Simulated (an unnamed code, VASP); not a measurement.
# Two plane-wave programs on GaS3

```xyz
4
Lattice="3.8429 0.0000 0.0000 -1.9214 3.3280 0.0000 0.0000 0.0000 7.2621" Properties=species:S:1:pos:R:3 pbc="T T T"
Ga    0.0000    0.0000    0.0000
S     1.9214    0.0000    0.0000
S    -0.9607    1.6640    0.0000
S     0.9607    1.6640    0.0000
```

Alike in both runs: task relaxation of cell and atoms; functional PBE; k mesh 6 × 6 × 4; occupations gaussian, width 0.1 eV; no spin polarisation.

```csv
,VASP,unnamed code
version,VASP 6.6.1,unnamed code
potentials or method,"VASP PAW PBE potentials, release 64 (Ga_d, S), cutoff 600 eV","scalar-relativistic, plane waves, PAW"
valence electrons in the cell,31,31
```

VASP gave:

| Quantity | Value |
| --- | --- |
| gap on the k mesh at the Fermi level, each at its own relaxed structure (eV) | none |
| relaxed volume (Å³/atom) | 42.64 |
| relaxed cell length with the largest relative difference (Å) | 7.257 |

Question: Estimate the unnamed code's values.

Answer: gap on the k mesh at the Fermi level, each at its own relaxed structure (eV): none; relaxed volume (Å³/atom): 29.91; relaxed cell length with the largest relative difference (Å): 5.209.

A gap of «none» marks a metal or a gap that the smearing closes. One of these differences is far larger than is usual between the two programs; its cause wasn't traced.

Noted on VASP's run: the volume moved by over 15 %.

Run times:

- unnamed code: 33 s of wall time on 1 thread of an Intel Xeon 6975P-C (Granite Rapids), started by `dft run input.yaml --threads 1 --pin off --max-ram 2560MiB --backend cpu --events-out ev --progress --plain --runs-dir out`.

Each run was timed once on a shared host, so it is rough. The unnamed code's time covers its whole relaxation, of 18 steps. The unnamed code was a development build.
